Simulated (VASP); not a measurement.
Crystal: Al.

```
Al
1.0
     0.00000    2.02003    2.02003
     2.02003    0.00000    2.02003
     2.02003    2.02003    0.00000
Al
1
Direct
  0.00000 0.00000 0.00000
```

Base run:

| Property | Result |
| --- | --- |
| Program | VASP 6.6.1 |
| Functional | r2SCAN |
| Potentials or basis | VASP PAW PBE potentials, release 64 (Al) |
| Cutoff | 520 eV |
| k mesh | 17 × 17 × 17 |
| Occupations | fermi-dirac, width 0.05 eV |
| Spin | no spin polarisation |

Its results: pressure -3.3 GPa.

Question: The run is repeated on the same cell with these changes: functional from r2SCAN to PBEsol. What comes out?

Answer: Pressure -1.5 GPa.

Caveats: the PAW data sets were made with another functional, which shifts forces and pressure a little.

Of two timed runs behind this, the shorter needed 7 s of wall time and the longer 32 s, on one MPI rank of Intel Xeon 6975P-C (Granite Rapids). The hosts were shared with other jobs, which can slow a run.
